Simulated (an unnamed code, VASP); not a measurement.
## Sb in VASP and in the unnamed code

```
CELL_PARAMETERS angstrom
4.05877 0.00000 0.00000
-2.02939 3.51500 0.00000
0.00000 0.00000 27.10000
ATOMIC_POSITIONS crystal
Sb 0.33333 0.66667 0.25809
Sb 0.66667 0.33333 0.31941
```

Alike in both runs: functional revPBE; dispersion D3(BJ); k mesh 12 × 12 × 1; occupations gaussian, width 0.03 eV; no spin polarisation.

The unnamed code relaxed the structure, and its values are those at the end. VASP's run is a single point on that final structure, the one shown.

|  | VASP | unnamed code |
| --- | --- | --- |
| version | VASP 6.6.1 | unnamed code |
| potentials or method | VASP PAW PBE potentials, release 64 (Sb) | scalar-relativistic, plane waves, PAW |
| plane-wave cutoff (eV) | 400 | 420 |
| valence electrons in the cell | 10 | 30 |

```tsv
	VASP	unnamed code	unnamed code less VASP
gap on the k mesh at the Fermi level (eV)	1.18	1.17	-0.007
least direct gap on the mesh (eV)	1.69	1.72	+0.031
rms of the force components (eV/Å)	0.044	0.000	-0.0438
```

VASP's potentials were made for PBE, not for revPBE. VASP's potentials hold 10 valence electrons a cell and the unnamed code's 30, so a difference there can come from the potentials and not from the codes. The unnamed code's warnings: slab cell height set, structure snapped to symmetry.

Neither program's run includes spin-orbit coupling.

Cost of the runs:

|  | VASP | unnamed code |
| --- | --- | --- |
| wall time | not given | 20 s |
| run on | 1 core | 4 threads |
| processor | Intel Xeon 8259CL | Intel Xeon Platinum 8259CL (Skylake/Cascade Lake) |
| launch command | `mpirun -np 1 vasp_std > vasp.out` | `dft run input.yaml --threads 4 --pin off --max-ram 10240MiB --backend cpu --events-out ev --progress --plain --runs-dir out` |

Each run was timed once on a host shared with other jobs, which can slow it. The unnamed code's time covers its whole relaxation, of 5 steps. The unnamed code was a development build.
